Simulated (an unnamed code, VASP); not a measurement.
## Li2Se: VASP beside the unnamed code

Contents of POSCAR:

```
Li2Se
1.0
    0.0000000000      3.0024997683      3.0024997683
    3.0024997683      0.0000000000      3.0024997683
    3.0024997683      3.0024997683      0.0000000000
Li Se
2 1
Direct
    0.2500000000      0.2500000000      0.2500000000
    0.7500000000      0.7500000000      0.7500000000
    0.0000000000      0.0000000000      0.0000000000
```

File INCAR.step1:

```
SYSTEM = Li2Se
PREC     = Accurate       ! precision mode
ENCUT    = 650            ! plane-wave cutoff, eV
EDIFF    = 1E-5           ! SCF threshold, eV
ISMEAR   = 0              ! smearing method
SIGMA    = 0.05           ! smearing width, eV
LREAL    = .FALSE.        ! projectors in reciprocal space
LASPH    = .TRUE.         ! aspherical terms in the spheres
NELM     = 120            ! most SCF steps
ALGO     = Normal         ! electronic algorithm
ISIF     = 2              ! what is computed and relaxed
LWAVE    = .TRUE.         ! write WAVECAR
GGA      = PE             ! functional
NBANDS   = 13             ! bands
GGA_COMPAT= .FALSE.
```

Contents of INCAR.step2:

```
SYSTEM = Li2Se
PREC     = Accurate       ! precision mode
ENCUT    = 650            ! plane-wave cutoff, eV
EDIFF    = 1E-6           ! SCF threshold, eV
ISMEAR   = 0              ! smearing method
SIGMA    = 0.05           ! smearing width, eV
LREAL    = .FALSE.        ! projectors in reciprocal space
LASPH    = .TRUE.         ! aspherical terms in the spheres
NELM     = 120            ! most SCF steps
ALGO     = Normal         ! electronic algorithm
ISIF     = 2              ! what is computed and relaxed
LWAVE    = .FALSE.        ! write WAVECAR
LCHARG   = .TRUE.         ! write CHGCAR
GGA      = PE             ! functional
LHFCALC  = .TRUE.         ! exact exchange
HFSCREEN = 0.2079         ! screening, 1/A
PRECFOCK = Normal       
IVDW     = 12             ! dispersion correction
VDW_S6   = 1.0          
VDW_S8   = 2.31         
VDW_A1   = 0.383        
VDW_A2   = 5.685        
LELF     = .TRUE.         ! ELF
LVHAR    = .TRUE.       
ISTART   = 1            
NBANDS   = 13             ! bands
GGA_COMPAT= .FALSE.
```

File KPOINTS:

```
Automatic mesh
0
G
  4 4 4
  0 0 0
```

Input for the unnamed code:

```yaml
crystal:
  lattice:
    - [0.0, 3.0024997683, 3.0024997683]
    - [3.0024997683, 0.0, 3.0024997683]
    - [3.0024997683, 3.0024997683, 0.0]
  atoms:
    - { symbol: Li, position: [0.25, 0.25, 0.25] }
    - { symbol: Li, position: [0.75, 0.75, 0.75] }
    - { symbol: Se, position: [0.0, 0.0, 0.0] }
basis:
  ecutwfc: 420
  ecutrho_ratio: 4
kpoints:
  mp_grid: { grid: [4, 4, 4] }
hamiltonian:
  xc: hse06
  dispersion: d3bj
scf:
  occupations: { method: gaussian, width: 0.05 }
  n_extra_bands: 10
output:
  forces: true
  stress: true
  eigenvalues: true
  populations: true
  dos: { projected: true, de: 0.02 }
  write_density: true
  write_potential: true
  elf: true
  volumetric_format: npy
```

Alike in both runs: task single point; functional HSE06; dispersion D3(BJ); k mesh 4 × 4 × 4; occupations gaussian, width 0.05 eV; no spin polarisation.

|  | VASP | unnamed code |
| --- | --- | --- |
| version | VASP 6.6.1 | unnamed code |
| potentials or method | VASP PAW PBE potentials, release 64 (Li_sv, Se) | scalar-relativistic, plane waves, PAW |
| plane-wave cutoff (eV) | 650 | 420 |
| valence electrons in the cell | 12 | 22 |

```tsv
	VASP	unnamed code	unnamed code less VASP
gap on the k mesh at the Fermi level (eV)	3.83	3.82	-0.010
least direct gap on the mesh (eV)	4.35	4.35	-0.006
pressure (GPa)	-3.7	-3.5	+0.22
```

VASP's potentials hold 12 valence electrons a cell and the unnamed code's 22, so a difference there can come from the potentials and not from the codes. The unnamed code's warnings: stress exchange threshold loose, stress scf threshold loose.

The k mesh is coarse, so the values compare programs but aren't converged.

Cost of the runs:

|  | VASP | unnamed code |
| --- | --- | --- |
| wall time | not given | 6.5 s |
| run on | 1 core | 4 threads |
| processor | AMD EPYC 9R45 (Zen 5) | Arm Neoverse V1 |
| launch command | `mpirun -np 1 vasp_std > vasp.out` | `dft run input.yaml --threads 4 --pin off --max-ram 8192MiB --backend cpu --events-out ev --progress --plain --runs-dir out` |

Each time is that of a single run on a shared host, so it is rough. A time includes anything else that the run computed. The unnamed code was a development build.
